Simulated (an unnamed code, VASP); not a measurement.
# Two plane-wave programs on TaO3

File INCAR:

```
ALGO = Normal
DIPOL = 0.5 0.5 0.300
EDIFF = 1E-6
ENCUT = 520
GGA = PE
GGA_COMPAT = False
IDIPOL = 3
ISIF = 2
ISMEAR = 0
ISPIN = 2
IVDW = 12
LASPH = True
LCHARG = True
LDIPOL = True
LELF = True
LMAXMIX = 4
LORBIT = 11
LREAL = False
LVACPOTAV = True
LVHAR = True
LWAVE = False
MAGMOM = 0 0 0 2
NBANDS = 26
NELM = 200
NELMDL = -8
PREC = Accurate
SIGMA = 0.1
```

File KPOINTS:

```
k-points
0
Gamma
  9 9 1
```

POSCAR

```
TaO3
1.0
    3.0283507987      0.0000000000      0.0000000000
   -1.5141753994      2.6226287233      0.0000000000
    0.0000000000      0.0000000000     19.2525760668
Ta O
1 3
Direct
    0.0000000000      0.0000000000      0.2662650450
    0.3333333333      0.6666666667      0.3247656856
    0.6666666667      0.3333333333      0.2077644044
    1.1111111111     -0.1111111111      0.4011191043
```

Input for the unnamed code:

```yaml
crystal:
  lattice:
    - [3.0283507987, 0.0, 0.0]
    - [-1.5141753994, 2.6226287233, 0.0]
    - [0.0, 0.0, 19.2525760668]
  atoms:
    - { symbol: Ta, position: [0.0, 0.0, 0.266265045] }
    - { symbol: O, position: [0.3333333333, 0.6666666667, 0.3247656856] }
    - { symbol: O, position: [0.6666666667, 0.3333333333, 0.2077644044] }
    - { symbol: O, position: [1.1111111111, -0.1111111111, 0.4011191043], spin: 2.0 }
basis:
  ecutwfc: 420
kpoints:
  mp_grid: { grid: [9, 9, 1] }
hamiltonian:
  xc: pbe
  pseudopotentials: { kind: paw, paw: { folder: soft_1 } }
  dispersion: d3bj
scf:
  occupations: { method: gaussian, width: 0.1 }
output:
  forces: true
  eigenvalues: true
  populations: true
  write_density: true
  write_potential: true
  elf: true
  volumetric_format: npy
magnetization:
  spin_polarized: true
efield:
  axis: 3
  dipole_correction: true
  ramp_width: 0.04
```

Alike in both runs: task single point; functional PBE; dispersion D3(BJ); k mesh 9 × 9 × 1; occupations gaussian, width 0.1 eV; collinear spin.

|  | VASP | unnamed code |
| --- | --- | --- |
| version | VASP 6.6.1 | unnamed code |
| potentials or method | VASP PAW PBE potentials, release 64 (Ta_pv, O) | scalar-relativistic, plane waves, PAW |
| plane-wave cutoff (eV) | 520 | 420 |
| valence electrons in the cell | 29 | 31 |

```tsv
	VASP	unnamed code	unnamed code less VASP
gap on the k mesh at the Fermi level (eV)	none	none	-
rms of the force components (eV/Å)	1.120	1.157	+0.0372
net moment per atom (μB)	0.30	0.30	+0.001
size of the moment on the site where the two differ most (μB)	0.25	0.14	-0.112
work function, face that differs most (eV)	4.98	4.93	-0.048
```

Site moments also hang on the region over which each program counts them. Atom by atom the forces differ by 0.048 eV/Å (rms over components). A gap of «none» marks a metal or a gap that the smearing closes. VASP's potentials hold 29 valence electrons a cell and the unnamed code's 31, so a difference there can come from the potentials and not from the codes. The unnamed code's warnings: stability check not made, xc potential rough in thin density.

Neither program's run includes spin-orbit coupling.

Run times:

- unnamed code: 33 s of wall time on 1 thread of an Arm Neoverse V1, started by `dft run input.yaml --threads 1 --pin off --max-ram 3072MiB --backend cpu --events-out ev --progress --plain --runs-dir out`.

Each run was timed once on a host shared with other jobs, which can slow it. A run may also have computed things that aren't shown. The unnamed code was a development build.
